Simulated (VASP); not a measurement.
# MnHg (Pm-3m) in VASP: a series of runs

Runs on MnHg. Level: LDA. Tasks: single point.

Program: VASP 6.6.1. These are calculated values, not measurements. Logs are shortened: lines on timing, memory, paths and dates and some standing lists are left out, and cuts for length are marked.

### Step 1. The cell of the first run

It takes space group Pm-3m (No. 221, cubic). The conventional cell has a = 3.325 Å, b = 3.325 Å, c = 3.325 Å, α = 90.00°, β = 90.00°, γ = 90.00°. Within 3.8 Å of Hg (site symmetry m-3m) lie 8 Mn at 2.88 Å and 6 Hg at 3.33 Å. Mn (site symmetry m-3m) has 8 Hg at 2.88 Å and 6 Mn at 3.33 Å within 3.8 Å.

### Step 2. Single point, LDA, collinear spin, ferromagnetic start

Input file INCAR:

```
  PREC = Accurate
  ENCUT = 520
  EDIFF = 1E-7
  ISMEAR = -1
  SIGMA = 0.1
  LREAL = F
  LASPH = T
  NELM = 150
  ALGO = Normal
  ISIF = 2
  LWAVE = F
  LCHARG = F
  ISPIN = 2
  MAGMOM = -0.02 -0.02 4.14 4.14
  LORBIT = 11
  LMAXMIX = 4
  GGA = CA
  NBANDS = 37
```

Input file KPOINTS:

```
Automatic mesh
0
Gamma
  6 8 6
```

Input file POSCAR:

```
MnHg
1.0
   -3.3250000000      0.0000000000     -3.3250000000
    0.0000000000     -3.3250000000      0.0000000000
   -3.3250000000      0.0000000000      3.3250000000
Hg Mn
2 2
Direct
    0.0000000000      0.0000000000      0.0000000000
    0.5000000000      0.0000000000      0.5000000000
    0.0000000000      0.5000000000      0.5000000000
    0.5000000000      0.5000000000      0.0000000000
```

Potentials or basis: VASP PAW LDA potentials, release 64 (Hg, Mn_pv).

Command:

```sh
$ cat potpaw_LDA.64/Hg/POTCAR potpaw_LDA.64/Mn_pv/POTCAR > POTCAR
$ mpirun -np 1 vasp_std > vasp.out
```

OUTCAR:

```text
PREC = Accurate
   ENCUT = 520
   EDIFF = 1E-7
   ISMEAR = -1
   LREAL = F
   LASPH = T
   NELM = 150
   ISIF = 2
   ISPIN = 2
   LORBIT = 11
   GGA = CA

 ion  position               nearest neighbor table
   1  0.000  0.000  0.000-   3 2.88   4 2.88   3 2.88   3 2.88   4 2.88   3 2.88   4 2.88   4 2.88
                             2 3.33   2 3.33   2 3.33   2 3.33
   2  0.500  0.000  0.500-   3 2.88   4 2.88   4 2.88   3 2.88   4 2.88   4 2.88   3 2.88   3 2.88
                             1 3.33   1 3.33   1 3.33   1 3.33
   3  0.000  0.500  0.500-   1 2.88   2 2.88   1 2.88   1 2.88   2 2.88   1 2.88   2 2.88   2 2.88

   4  0.500  0.500  0.000-   1 2.88   2 2.88   2 2.88   1 2.88   2 2.88   2 2.88   1 2.88   1 2.88

  LATTYP: Found a simple tetragonal cell.
 ALAT       =     4.7022600949
 C/A-ratio  =     0.7071067812

  Lattice vectors:

 A1 = (   3.3250000000,   0.0000000000,   3.3250000000)
 A2 = (  -3.3250000000,   0.0000000000,   3.3250000000)
 A3 = (   0.0000000000,  -3.3250000000,   0.0000000000)

Analysis of symmetry for initial positions (statically):
=====================================================================
 Subroutine PRICEL returns following result:

  LATTYP: Found a simple cubic cell.
 ALAT       =     3.3250000000

  Lattice vectors:

 A1 = (   0.0000000000,   0.0000000000,  -3.3250000000)
 A2 = (   0.0000000000,  -3.3250000000,   0.0000000000)
 A3 = (  -3.3250000000,   0.0000000000,   0.0000000000)

   2 primitive cells build up your supercell.

 Routine SETGRP: Setting up the symmetry group for a
 simple tetragonal supercell.

 Subroutine GETGRP returns: Found 16 space group operations
 (whereof 16 operations were pure point group operations)
 out of a pool of 16 trial point group operations.

The static configuration has the point symmetry D_4h.

Analysis of symmetry for dynamics (positions and initial velocities):
=====================================================================
 Subroutine PRICEL returns following result:

  LATTYP: Found a simple cubic cell.
 ALAT       =     3.3250000000

  Lattice vectors:

 A1 = (   0.0000000000,   0.0000000000,  -3.3250000000)
 A2 = (   0.0000000000,  -3.3250000000,   0.0000000000)
 A3 = (  -3.3250000000,   0.0000000000,   0.0000000000)

   2 primitive cells build up your supercell.

 Routine SETGRP: Setting up the symmetry group for a
 simple tetragonal supercell.

 Subroutine GETGRP returns: Found 16 space group operations
 (whereof 16 operations were pure point group operations)
 out of a pool of 16 trial point group operations.

The dynamic configuration has the point symmetry D_4h.

Analysis of structural, dynamic, and magnetic symmetry:
=====================================================================
 Subroutine PRICEL returns following result:

  LATTYP: Found a simple cubic cell.
 ALAT       =     3.3250000000

  Lattice vectors:

 A1 = (   0.0000000000,   0.0000000000,  -3.3250000000)
 A2 = (   0.0000000000,  -3.3250000000,   0.0000000000)
 A3 = (  -3.3250000000,   0.0000000000,   0.0000000000)

   2 primitive cells build up your supercell.

 Routine SETGRP: Setting up the symmetry group for a
 simple tetragonal supercell.

 Subroutine GETGRP returns: Found 16 space group operations
 (whereof 16 operations were pure point group operations)
 out of a pool of 16 trial point group operations.

The overall configuration has the point symmetry D_4h.

 Subroutine INISYM returns: Found 16 space group operations
 (whereof 16 operations are pure point group operations),
 and found     2 'primitive' translations

----------------------------------------------------------------------------------------

                                     Primitive cell

  volume of cell :      36.7600

  direct lattice vectors                    reciprocal lattice vectors
     0.000000000  0.000000000 -3.325000000     0.000000000  0.000000000 -0.300751880
     0.000000000 -3.325000000  0.000000000     0.000000000 -0.300751880  0.000000000
    -3.325000000  0.000000000  0.000000000    -0.300751880  0.000000000  0.000000000

  length of vectors
     3.325000000  3.325000000  3.325000000     0.300751880  0.300751880  0.300751880

  position of ions in fractional coordinates (direct lattice)
     0.000000000  0.000000000  0.000000000
     0.500000000  0.500000000  0.500000000

  ion indices of the primitive-cell ions
   primitive index   ion index
                 1           1
                 2           3

----------------------------------------------------------------------------------------

 KPOINTS: Automatic mesh

Automatic generation of k-mesh.
 Grid dimensions read from file:
 generate k-points for:    6    8    6

 Generating k-lattice:

  Cartesian coordinates                     Fractional coordinates (reciprocal lattice)
    -0.025062657  0.000000000 -0.025062657     0.166666667  0.000000000  0.000000000
     0.000000000 -0.037593985  0.000000000     0.000000000  0.125000000  0.000000000
    -0.025062657  0.000000000  0.025062657     0.000000000  0.000000000  0.166666667

  Length of vectors
     0.035443949  0.037593985  0.035443949

  Shift w.r.t. Gamma in fractional coordinates (k-lattice)
     0.000000000  0.000000000  0.000000000

 Subroutine IBZKPT returns following result:
 ===========================================

 Found     50 irreducible k-points:

 Following reciprocal coordinates:
            Coordinates               Weight
  0.000000  0.000000  0.000000      1.000000
  0.166667  0.000000  0.000000      4.000000
  0.333333  0.000000  0.000000      4.000000
  0.500000  0.000000  0.000000      2.000000
  0.000000  0.125000  0.000000      2.000000
  0.166667  0.125000  0.000000      8.000000
[... 16 lines left out ...]
  0.500000  0.000000  0.166667      4.000000
  0.166667  0.125000  0.166667      8.000000
 [... further k-points ...]
   k-points           NKPTS =     50   k-points in BZ     NKDIM =     50   number of bands    NBANDS=     37
   number of dos      NEDOS =    301   number of ions     NIONS =      4
   total plane-waves  NPLWV =  36288
   dimension x,y,z NGX =    36 NGY =   28 NGZ =   36
   dimension x,y,z NGXF=    72 NGYF=   56 NGZF=   72
   ions per type =               2   2
   NGX,Y,Z   is equivalent  to a cutoff of  12.73, 14.00, 12.73 a.u.
   NGXF,Y,Z  is equivalent  to a cutoff of  25.46, 28.00, 25.46 a.u.
 SYSTEM =  unknown system
   PREC   = accura    normal or accurate (medium, high low for compatibility)
   ISTART =      0    job   : 0-new  1-cont  2-samecut
   ICHARG =      2    charge: 1-file 2-atom 10-const
   ISPIN  =      2    spin polarized calculation?
   LNONCOLLINEAR =      F non collinear calculations
   LSORBIT =      F    spin-orbit coupling
   LASPH  =      T    aspherical Exc in radial PAW
   ENCUT  =  520.0 eV  38.22 Ry    6.18 a.u.   8.74  6.18  8.74*2*pi/ulx,y,z
   NELM   =    150;   NELMIN=  2; NELMDL= -5     # of ELM steps
   EDIFF  = 0.1E-06   stopping-criterion for ELM
   LREAL  =      F    real-space projection
   EDIFFG = 0.1E-05   stopping-criterion for IOM
   NSW    =      0    number of steps for IOM
   IBRION =     -1    ionic relax: 0-MD 1-quasi-New 2-CG
   NFREE  =      0    steps in history (QN), initial steepest desc. (CG)
   ISIF   =      2    stress and relaxation
   ISYM   =      2    0-nonsym 1-usesym 2-fastsym
   POTIM  = 0.5000    time-step for ionic-motion
   TEBEG  =    0.0;   TEEND  =   0.0 temperature during run
   PSTRESS=    0.0 pullay stress
   NELECT =      50.0000    total number of electrons
   NUPDOWN=      -1.0000    fix difference up-down
   EMIN   =  10.00;   EMAX   =-10.00  energy-range for DOS
   EFERMI =   0.00;   METHOD = LEGACY
   ISMEAR =    -1;   SIGMA  =   0.10  broadening in eV -4-tet -1-fermi 0-gaus
   EFERMI_NEDOS =   21; number of points for ismear=-14 and -15
   IALGO  =     38    algorithm
   IMIX   =      4    mixing-type and parameters
     AMIX     =   0.40;   BMIX     =  1.00
     AMIX_MAG =   1.60;   BMIX_MAG =  1.00
  volume/ion in A,a.u.               =      18.38       124.03
  Fermi-wavevector in a.u.,A,eV,Ry     =   1.439671  2.720583 28.200141  2.072652
  Thomas-Fermi vector in A             =   2.558500
   LORBIT       =     11    0 simple, 1 ext, 2 COOP (PROOUT), +10 PAW based schemes
   GGA     = CA    functional components
   LHFCALC =     F    Hartree Fock is set to
   AEXX    =    0.0000 exact exchange contribution
   IVDW    =     0    specifies the selected vdW correction
   LEPSILON=     F    determine dielectric tensor
   LRPA    =     F    only Hartree local field effects (RPA)
 spin polarized calculation
  energy-cutoff  :      520.00
  volume of cell :       73.52
 maximum number of plane-waves:      2013
 NGX is ok and might be reduce to    36

 number of electron      49.9999963 magnetization       7.5136400

 Free energy of the ion-electron system (eV)
  ---------------------------------------------------
  ext. energy  EPLUGINS =         0.00000000
  ---------------------------------------------------
  free energy    TOTEN  =       -19.79064313 eV

  energy without entropy =      -19.66461679  energy(sigma->0) =      -19.72762996

 E-fermi :   5.0592     XC(G=0): -11.9451

 val. band max:        5.0523939967   @ k =   0.5000   0.1250   0.5000
 cond. band min:       5.0630928134   @ k =   0.3333   0.5000   0.0000
 fundamental gap:      0.0106988167
 Fermi energy:         5.0592117671

 spin component 1

 k-point     1 :       0.0000    0.0000    0.0000
  band No.  band energies     occupation
      1     -44.2608      1.00000
      2     -44.2608      1.00000
      3     -44.2461      1.00000
      4     -44.2461      1.00000
      5     -44.2428      1.00000
      6     -44.2403      1.00000
[... 29 lines left out ...]
     36      16.4093      0.00000
     37      16.4105      0.00000

 k-point     2 :       0.1667    0.0000    0.0000
  band No.  band energies     occupation
      1     -44.2599      1.00000
      2     -44.2598      1.00000
      3     -44.2472      1.00000
      4     -44.2471      1.00000
      5     -44.2426      1.00000
      6     -44.2405      1.00000
[... 29 lines left out ...]
     36      16.2211      0.00000
     37      16.7697      0.00000
[... 838 lines left out ...]
     36      14.7903      0.00000
     37      16.3164      0.00000

 k-point    24 :       0.1667    0.1250    0.1667
  band No.  band energies     occupation
      1     -44.2611      1.00000
      2     -44.2567      1.00000
      3     -44.2501      1.00000
      4     -44.2457      1.00000
      5     -44.2449      1.00000
      6     -44.2430      1.00000
[... 29 lines left out ...]
     36      14.5685      0.00000
     37      15.4817      0.00000

 [... further k-points ...]

 spin component 2

 k-point     1 :       0.0000    0.0000    0.0000
  band No.  band energies     occupation
      1     -40.7144      1.00000
      2     -40.7144      1.00000
      3     -40.6963      1.00000
      4     -40.6963      1.00000
      5     -40.6923      1.00000
      6     -40.6892      1.00000
[... 29 lines left out ...]
     36      17.0055      0.00000
     37      17.2690      0.00000

 k-point     2 :       0.1667    0.0000    0.0000
  band No.  band energies     occupation
      1     -40.7133      1.00000
      2     -40.7132      1.00000
      3     -40.6977      1.00000
      4     -40.6975      1.00000
      5     -40.6921      1.00000
      6     -40.6894      1.00000
[... 29 lines left out ...]
     36      16.5759      0.00000
     37      17.1772      0.00000
[... 838 lines left out ...]
     36      15.6428      0.00000
     37      16.9170      0.00000

 k-point    24 :       0.1667    0.1250    0.1667
  band No.  band energies     occupation
      1     -40.7148      1.00000
      2     -40.7093      1.00000
      3     -40.7012      1.00000
      4     -40.6958      1.00000
      5     -40.6950      1.00000
      6     -40.6926      1.00000
[... 29 lines left out ...]
     36      15.3974      0.00000
     37      16.3183      0.00000

 [... further k-points ...]

------------------------ aborting loop because EDIFF is reached ----------------------------------------

  FORCE on cell =-STRESS in cart. coord.  units (eV):
  Direction    XX          YY          ZZ          XY          YZ          ZX
  --------------------------------------------------------------------------------------
  -------------------------------------------------------------------------------------
  Total       -4.7734073     -4.5524736     -4.7734073      0.0000000      0.0000000      0.0000000
  in kB     -104.0241395    -99.2094566   -104.0241395      0.0000000      0.0000000      0.0000000
  external PRESSURE =    -102.4192452 kB  Pullay stress =       0.0000000 kB

 VOLUME and BASIS-vectors are now :
 -----------------------------------------------------------------------------
  energy-cutoff  :      520.00
  volume of cell :       73.52
      direct lattice vectors                 reciprocal lattice vectors
    -3.325000000  0.000000000 -3.325000000    -0.150375940  0.000000000 -0.150375940
     0.000000000 -3.325000000  0.000000000     0.000000000 -0.300751880  0.000000000
    -3.325000000  0.000000000  3.325000000    -0.150375940  0.000000000  0.150375940

 POSITION                                       TOTAL-FORCE (eV/Angst)
 -----------------------------------------------------------------------------------
      0.00000      0.00000      0.00000        -0.000000     -0.000000      0.000000
     -3.32500      0.00000      0.00000         0.000000     -0.000000      0.000000
     -1.66250     -1.66250      1.66250        -0.000000     -0.000000     -0.000000
     -1.66250     -1.66250     -1.66250        -0.000000      0.000000     -0.000000
 -----------------------------------------------------------------------------------
    total drift:                               -0.000000     -0.000000      0.000000

  FREE ENERGIE OF THE ION-ELECTRON SYSTEM (eV)
  ---------------------------------------------------
  free  energy   TOTEN  =       -19.7906431269 eV

  energy  without entropy=      -19.6646167854  energy(sigma->0) =      -19.72762996

 total charge

# of ion       s       p       d       tot
------------------------------------------
    1        0.813   0.502   9.255  10.570
    2        0.813   0.502   9.255  10.570
    3        0.250   6.165   5.011  11.426
    4        0.250   6.165   5.011  11.426
--------------------------------------------------
tot          2.127  13.333  28.532  43.992

 magnetization (x)

# of ion       s       p       d       tot
------------------------------------------
    1       -0.041  -0.043   0.042  -0.043
    2       -0.041  -0.043   0.042  -0.043
    3        0.019   0.010   3.610   3.639
    4        0.019   0.010   3.610   3.639
--------------------------------------------------
tot         -0.044  -0.067   7.303   7.192
```

It took 3.3 min on 1 thread of Intel Xeon Platinum 8259CL at 2.50GHz (Skylake/Cascade Lake), shared host; peak memory 0.31 GiB.

What came out:

```
Free energy                                           : -19.7906 eV
Pressure                                              : -10.2 GPa
Net moment                                            : 7.51 μB per cell
Site moments                                          : Hg -0.04; Mn +3.64 μB
Valence electrons inside the program's atomic spheres : Hg 10.57; Mn 11.43
```

Stress tensor (GPa, compression positive):
```
-10.40   0.00   0.00
  0.00  -9.92   0.00
  0.00   0.00 -10.40
```

Caveat: the cell stands under tension; spin-orbit coupling is left out, which moves the levels of the heavy elements.

### Step 3. Single point, LDA, collinear spin, ferromagnetic start

Input file INCAR:

```
  ALGO = Normal
  EDIFF = 1E-7
  ENCUT = 520
  GGA = CA
  ISIF = 2
  ISMEAR = -1
  ISPIN = 2
  LASPH = True
  LCHARG = False
  LMAXMIX = 4
  LORBIT = 11
  LREAL = False
  LWAVE = False
  MAGMOM = 0 0 4.5 4.5
  NBANDS = 37
  NELM = 150
  PREC = Accurate
  SIGMA = 0.1
```

Input file KPOINTS:

```
k-points
0
Gamma
  6 8 6
```

POSCAR is that of step 2.

Potentials or basis: VASP PAW LDA potentials, release 64 (Hg, Mn_pv).

Command:

```sh
$ cat potpaw_LDA.64/Hg/POTCAR potpaw_LDA.64/Mn_pv/POTCAR > POTCAR
$ mpirun -np 1 vasp_std > vasp.out
```

Wall time 3.3 min (1 thread of Intel Xeon Platinum 8259CL at 2.50GHz (Skylake/Cascade Lake), shared host); peak memory 0.31 GiB.

Results (log left out):

- Free energy: -19.7906 eV
- Pressure: -10.2 GPa
- Net moment: 7.51 μB per cell
- Site moments: Hg -0.04; Mn +3.64 μB
- Valence electrons inside the program's atomic spheres: Hg 10.57; Mn 11.43

Stress tensor (GPa, compression positive):
```
-10.41   0.00   0.00
  0.00  -9.93   0.00
  0.00   0.00 -10.41
```

Levels at points of the mesh, in eV from the Fermi level:
Spin up:
| k point | band 27 | band 28 | band 29 | band 30 | band 31 | band 32 |
| --- | --- | --- | --- | --- | --- | --- |
| (0.00, 0.00, 0.00) | -1.55 | -1.51 | -1.51 | 0.83 | 3.09 | 4.95 |
| (0.50, 0.00, 0.00) | -1.69 | -1.69 | 1.74 | 1.74 | 2.33 | 2.33 |
| (0.00, 0.50, 0.00) | -1.53 | -1.16 | 0.41 | 4.24 | 4.24 | 4.24 |
| (0.50, 0.50, 0.00) | -0.84 | -0.84 | -0.42 | -0.42 | 4.33 | 4.33 |
| (0.50, 0.00, 0.50) | -1.87 | -1.87 | -1.16 | -1.16 | 10.05 | 10.05 |
| (0.50, 0.50, 0.50) | -1.51 | -1.51 | -1.51 | -1.51 | 0.83 | 0.83 |
Spin down:
```
           k point  band 18  band 19  band 20  band 21  band 22  band 23  band 24  band 25
(0.00, 0.00, 0.00)    -3.39    -1.19    -1.19     0.21     0.22     0.39     1.24     1.24
(0.50, 0.00, 0.00)    -6.79    -0.46    -0.46    -0.14    -0.14     0.41     0.41     0.79
(0.00, 0.50, 0.00)    -4.28    -1.48    -1.48    -1.48    -0.13     0.39     0.39     0.40
(0.50, 0.50, 0.00)    -4.20    -2.21    -2.21    -0.25    -0.25     0.71     0.71     1.22
(0.50, 0.00, 0.50)    -4.83    -4.28    -4.28    -0.13    -0.13     0.39     0.39     0.39
(0.50, 0.50, 0.50)    -3.38    -1.19    -1.19    -1.19    -1.19     0.39     0.39     1.24
```

Caveat: the cell stands under tension; spin-orbit coupling is left out, which moves the levels of the heavy elements.
